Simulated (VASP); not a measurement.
# Na (P6_3/mmc) in VASP: single point with PBE

Aim: the single point of Na with PBE.

Program: VASP 6.6.1. These are calculated values, not measurements. Logs are shortened: lines on timing, memory, paths and dates and some standing lists are left out, and cuts for length are marked.

## Step 1: The cell of the first run

The structure is hexagonal, space group P6_3/mmc (No. 194). Conventional cell: a = 3.775 Å, b = 3.775 Å, c = 12.007 Å, α = 90.00°, β = 90.00°, γ = 120.00°. Within 4.9 Å of Na (site symmetry -3m) lie 12 Na at 3.71 to 3.77 Å. Na (site symmetry -6m2) has 12 Na at 3.71 to 3.77 Å within 4.9 Å.

This isn't the form of Na at room conditions, which is bcc.

## Step 2: Single point, PBE (37.04 Å³/atom)

File POSCAR:

```
Na
1.0
    3.7745942718      0.0000000000      0.0000000000
   -1.8872971359      3.2688945284      0.0000000000
    0.0000000000      0.0000000000     12.0074978156
Na
4
Direct
    0.0000000000      0.0000000000      0.0000000000
    0.0000000000      0.0000000000      0.5000000000
    0.3333333333      0.6666666667      0.2500000000
    0.6666666667      0.3333333333      0.7500000000
```

File INCAR.step1:

```
SYSTEM = Na
  PREC = Accurate
  ENCUT = 520
  EDIFF = 1E-6
  ISMEAR = -1
  SIGMA = 0.1
  LREAL = .FALSE.
  LASPH = .TRUE.
  NELM = 60
  ALGO = Normal
  ISIF = 2
  LWAVE = .FALSE.
  LCHARG = .TRUE.
  GGA = PE
  NBANDS = 22
```

File KPOINTS.step1:

```
regular mesh
0
G
  8 8 5
  0 0 0
```

File INCAR.step2:

```
SYSTEM = Na
  PREC = Accurate
  ENCUT = 520
  EDIFF = 1E-6
  ISMEAR = -5
  SIGMA = 0.1
  LREAL = .FALSE.
  LASPH = .TRUE.
  NELM = 60
  ALGO = Normal
  ISIF = 2
  LWAVE = .FALSE.
  LCHARG = .FALSE.
  GGA = PE
  LORBIT = 11
  NEDOS = 2001
  ICHARG = 11
```

File KPOINTS.step2:

```
regular mesh
0
G
  12 12 8
  0 0 0
```

Potentials or basis: VASP PAW PBE potentials, release 64 (Na_pv).

Started as:

```console
$ cat potpaw_PBE.64/Na_pv/POTCAR > POTCAR
$ cp INCAR.step1 INCAR
$ cp KPOINTS.step1 KPOINTS
$ mpirun -np 1 vasp_std > vasp.out
$ cp INCAR.step2 INCAR
$ cp KPOINTS.step2 KPOINTS
$ mpirun -np 1 vasp_std > vasp.out
```

OUTCAR:

```text
SYSTEM = Na
   PREC = Accurate
   ENCUT = 520
   EDIFF = 1E-6
   ISMEAR = -5
   LREAL = .FALSE.
   LASPH = .TRUE.
   NELM = 60
   ISIF = 2
   GGA = PE
   LORBIT = 11
   ICHARG = 11

 ion  position               nearest neighbor table
   1  0.000  0.000  0.000-
   2  0.000  0.000  0.500-
   3  0.333  0.667  0.250-
   4  0.667  0.333  0.750-

  LATTYP: Found a hexagonal cell.
 ALAT       =     3.7745942718
 C/A-ratio  =     3.1811360244

  Lattice vectors:

 A1 = (   3.7745942718,   0.0000000000,   0.0000000000)
 A2 = (  -1.8872971359,   3.2688945284,   0.0000000000)
 A3 = (   0.0000000000,   0.0000000000,  12.0074978156)

Analysis of symmetry for initial positions (statically):
=====================================================================
 Subroutine PRICEL returns:
 Original cell was already a primitive cell.

 Routine SETGRP: Setting up the symmetry group for a
 hexagonal supercell.

 Subroutine GETGRP returns: Found 24 space group operations
 (whereof 12 operations were pure point group operations)
 out of a pool of 24 trial point group operations.

The static configuration has the point symmetry D_3d.
 The point group associated with its full space group is D_6h.

Analysis of symmetry for dynamics (positions and initial velocities):
=====================================================================
 Subroutine PRICEL returns:
 Original cell was already a primitive cell.

 Routine SETGRP: Setting up the symmetry group for a
 hexagonal supercell.

 Subroutine GETGRP returns: Found 24 space group operations
 (whereof 12 operations were pure point group operations)
 out of a pool of 24 trial point group operations.

The dynamic configuration has the point symmetry D_3d.
 The point group associated with its full space group is D_6h.

 Subroutine INISYM returns: Found 24 space group operations
 (whereof 12 operations are pure point group operations),
 and found     1 'primitive' translations

----------------------------------------------------------------------------------------

                                     Primitive cell

  volume of cell :     148.1575

  direct lattice vectors                    reciprocal lattice vectors
     3.774594272  0.000000000  0.000000000     0.264929136  0.152956908  0.000000000
    -1.887297136  3.268894528  0.000000000     0.000000000  0.305913816  0.000000000
     0.000000000  0.000000000 12.007497816     0.000000000  0.000000000  0.083281298

  length of vectors
     3.774594272  3.774594272 12.007497816     0.305913816  0.305913816  0.083281298

  position of ions in fractional coordinates (direct lattice)
     0.000000000  0.000000000  0.000000000
     0.000000000  0.000000000  0.500000000
     0.333333333  0.666666667  0.250000000
     0.666666667  0.333333333  0.750000000

  ion indices of the primitive-cell ions
   primitive index   ion index
                 1           1
                 2           2
                 3           3
                 4           4

----------------------------------------------------------------------------------------

 KPOINTS: regular mesh

Automatic generation of k-mesh.
 Grid dimensions read from file:
 generate k-points for:   12   12    8

 Generating k-lattice:

  Cartesian coordinates                     Fractional coordinates (reciprocal lattice)
     0.022077428  0.012746409  0.000000000     0.083333333  0.000000000  0.000000000
     0.000000000  0.025492818  0.000000000     0.000000000  0.083333333  0.000000000
     0.000000000  0.000000000  0.010410162     0.000000000  0.000000000  0.125000000

  Length of vectors
     0.025492818  0.025492818  0.010410162

  Shift w.r.t. Gamma in fractional coordinates (k-lattice)
     0.000000000  0.000000000  0.000000000

 TETIRR: Found   1172 inequivalent tetrahedra from     6912

 Subroutine IBZKPT returns following result:
 ===========================================

 Found     95 irreducible k-points:

 Following reciprocal coordinates:
            Coordinates               Weight
  0.000000  0.000000  0.000000      1.000000
  0.083333 -0.000000  0.000000      6.000000
  0.166667  0.000000  0.000000      6.000000
  0.250000  0.000000  0.000000      6.000000
  0.333333 -0.000000  0.000000      6.000000
  0.416667  0.000000  0.000000      6.000000
[... 16 lines left out ...]
  0.250000  0.000000  0.125000     12.000000
  0.333333 -0.000000  0.125000     12.000000
 [... further k-points ...]
   k-points           NKPTS =     95   k-points in BZ     NKDIM =     95   number of bands    NBANDS=     18
   number of dos      NEDOS =   2001   number of ions     NIONS =      4
   total plane-waves  NPLWV =  70560
   dimension x,y,z NGX =    28 NGY =   28 NGZ =   90
   dimension x,y,z NGXF=    56 NGYF=   56 NGZF=  180
   ions per type =               4
   NGX,Y,Z   is equivalent  to a cutoff of  12.33, 12.33, 12.46 a.u.
   NGXF,Y,Z  is equivalent  to a cutoff of  24.66, 24.66, 24.92 a.u.
 SYSTEM =  Na
   PREC   = accura    normal or accurate (medium, high low for compatibility)
   ISTART =      0    job   : 0-new  1-cont  2-samecut
   ICHARG =     11    charge: 1-file 2-atom 10-const
   ISPIN  =      1    spin polarized calculation?
   LNONCOLLINEAR =      F non collinear calculations
   LSORBIT =      F    spin-orbit coupling
   LASPH  =      T    aspherical Exc in radial PAW
   ENCUT  =  520.0 eV  38.22 Ry    6.18 a.u.   7.02  7.02 22.33*2*pi/ulx,y,z
   NELM   =     60;   NELMIN=  2; NELMDL=  0     # of ELM steps
   EDIFF  = 0.1E-05   stopping-criterion for ELM
   LREAL  =      F    real-space projection
   EDIFFG = 0.1E-04   stopping-criterion for IOM
   NSW    =      0    number of steps for IOM
   IBRION =     -1    ionic relax: 0-MD 1-quasi-New 2-CG
   NFREE  =      0    steps in history (QN), initial steepest desc. (CG)
   ISIF   =      2    stress and relaxation
   ISYM   =      2    0-nonsym 1-usesym 2-fastsym
   POTIM  = 0.5000    time-step for ionic-motion
   TEBEG  =    0.0;   TEEND  =   0.0 temperature during run
   PSTRESS=    0.0 pullay stress
   NELECT =      28.0000    total number of electrons
   NUPDOWN=      -1.0000    fix difference up-down
   EMIN   =  10.00;   EMAX   =-10.00  energy-range for DOS
   EFERMI =   0.00;   METHOD = LEGACY
   ISMEAR =    -5;   SIGMA  =   0.10  broadening in eV -4-tet -1-fermi 0-gaus
   EFERMI_NEDOS =   21; number of points for ismear=-14 and -15
   IALGO  =     38    algorithm
   IMIX   =      4    mixing-type and parameters
     AMIX     =   0.40;   BMIX     =  1.00
     AMIX_MAG =   1.60;   BMIX_MAG =  1.00
  volume/ion in A,a.u.               =      37.04       249.95
  Fermi-wavevector in a.u.,A,eV,Ry     =   0.939477  1.775355 12.008741  0.882618
  Thomas-Fermi vector in A             =   2.066793
   LORBIT       =     11    0 simple, 1 ext, 2 COOP (PROOUT), +10 PAW based schemes
   GGA     = PE    functional components
   LHFCALC =     F    Hartree Fock is set to
   AEXX    =    0.0000 exact exchange contribution
   IVDW    =     0    specifies the selected vdW correction
   LEPSILON=     F    determine dielectric tensor
   LRPA    =     F    only Hartree local field effects (RPA)
 non-spin polarized calculation
 Fermi weights with tetrahedron method with Bloechl corrections
  energy-cutoff  :      520.00
  volume of cell :      148.16
 maximum number of plane-waves:      4011
 NGX is ok and might be reduce to    28

 number of electron      27.9999970 magnetization

 Free energy of the ion-electron system (eV)
  ---------------------------------------------------
  ext. energy  EPLUGINS =         0.00000000
  ---------------------------------------------------
  free energy    TOTEN  =        -5.24627241 eV

  energy without entropy =       -5.24627241  energy(sigma->0) =       -5.24627241

 E-fermi :   0.3413     XC(G=0):  -6.5038

 val. band max:        0.5398461242   @ k =   0.5000   0.0000   0.0000
 cond. band min:       0.2860128211   @ k =   0.2500   0.0000   0.5000
 fundamental gap:     -0.2538333031
 Fermi energy:         0.3412688372

 k-point     1 :       0.0000    0.0000    0.0000
  band No.  band energies     occupation
      1     -24.6038      2.00000
      2     -24.5854      2.00000
      3     -24.5848      2.00000
      4     -24.5711      2.00000
      5     -24.5711      2.00000
      6     -24.5683      2.00000
[... 10 lines left out ...]
     17       1.4513      0.00000
     18       6.1501      0.00000

 k-point     2 :       0.0833   -0.0000    0.0000
  band No.  band energies     occupation
      1     -24.6030      2.00000
      2     -24.5856      2.00000
      3     -24.5851      2.00000
      4     -24.5727      2.00000
      5     -24.5716      2.00000
      6     -24.5695      2.00000
[... 10 lines left out ...]
     17       1.5494      0.00000
     18       6.2249      0.00000

 k-point     3 :       0.1667    0.0000    0.0000
  band No.  band energies     occupation
      1     -24.6007      2.00000
      2     -24.5868      2.00000
      3     -24.5864      2.00000
      4     -24.5768      2.00000
      5     -24.5731      2.00000
      6     -24.5728      2.00000
[... 10 lines left out ...]
     17       1.8393      0.00000
     18       6.2546      0.00000

 k-point     4 :       0.2500    0.0000    0.0000
  band No.  band energies     occupation
      1     -24.5975      2.00000
      2     -24.5896      2.00000
      3     -24.5893      2.00000
      4     -24.5823      2.00000
      5     -24.5788      2.00000
      6     -24.5750      2.00000
[... 375 lines left out ...]
      4     -24.5767      2.00000
      5     -24.5735      2.00000
      6     -24.5730      2.00000
[... 10 lines left out ...]
     17       2.1708      0.00000
     18       5.7235      0.00000

 k-point    23 :       0.2500    0.0000    0.1250
  band No.  band energies     occupation
      1     -24.5973      2.00000
      2     -24.5911      2.00000
      3     -24.5878      2.00000
      4     -24.5820      2.00000
      5     -24.5792      2.00000
      6     -24.5754      2.00000
[... 10 lines left out ...]
     17       2.6189      0.00000
     18       4.8713      0.00000

 k-point    24 :       0.3333   -0.0000    0.1250
  band No.  band energies     occupation
      1     -24.5959      2.00000
      2     -24.5940      2.00000
      3     -24.5914      2.00000
      4     -24.5867      2.00000
      5     -24.5855      2.00000
      6     -24.5773      2.00000
[... 10 lines left out ...]
     17       2.9767      0.00000
     18       3.5895      0.00000

 [... further k-points ...]

------------------------ aborting loop because EDIFF is reached ----------------------------------------

  FORCE on cell =-STRESS in cart. coord.  units (eV):
  Direction    XX          YY          ZZ          XY          YZ          ZX
  --------------------------------------------------------------------------------------
  -------------------------------------------------------------------------------------
  Total       -0.0588717     -0.0588717      0.1021409      0.0000000      0.0000000      0.0000000
  in kB       -0.6366393     -0.6366393      1.1045530      0.0000000      0.0000000      0.0000000
  external PRESSURE =      -0.0562419 kB  Pullay stress =       0.0000000 kB

 VOLUME and BASIS-vectors are now :
 -----------------------------------------------------------------------------
  energy-cutoff  :      520.00
  volume of cell :      148.16
      direct lattice vectors                 reciprocal lattice vectors
     3.774594272  0.000000000  0.000000000     0.264929136  0.152956908  0.000000000
    -1.887297136  3.268894528  0.000000000     0.000000000  0.305913816  0.000000000
     0.000000000  0.000000000 12.007497816     0.000000000  0.000000000  0.083281298

 POSITION                                       TOTAL-FORCE (eV/Angst)
 -----------------------------------------------------------------------------------
      0.00000      0.00000      0.00000         0.000000      0.000000     -0.000000
      0.00000      0.00000      6.00375         0.000000      0.000000     -0.000000
     -0.00000      2.17926      3.00187         0.000000     -0.000000      0.000000
      1.88730      1.08963      9.00562        -0.000000      0.000000      0.000000
 -----------------------------------------------------------------------------------
    total drift:                                0.000000      0.000000     -0.000000

  FREE ENERGIE OF THE ION-ELECTRON SYSTEM (eV)
  ---------------------------------------------------
  free  energy   TOTEN  =        -5.2462724137 eV

  energy  without entropy=       -5.2462724137  energy(sigma->0) =       -5.24627241

 total charge

# of ion       s       p       d       tot
------------------------------------------
    1        0.098   5.964   0.000   6.062
    2        0.098   5.964   0.000   6.062
    3        0.099   5.964   0.000   6.063
    4        0.099   5.964   0.000   6.063
--------------------------------------------------
tot          0.395  23.855   0.000  24.250
```

It took 2.7 min on 1 thread of Intel Xeon Platinum 8488C (Sapphire Rapids), shared host; peak memory 0.34 GiB.

Results:

| Item | Value |
| --- | --- |
| Valence electrons inside the program's atomic spheres | Na 6.06 |
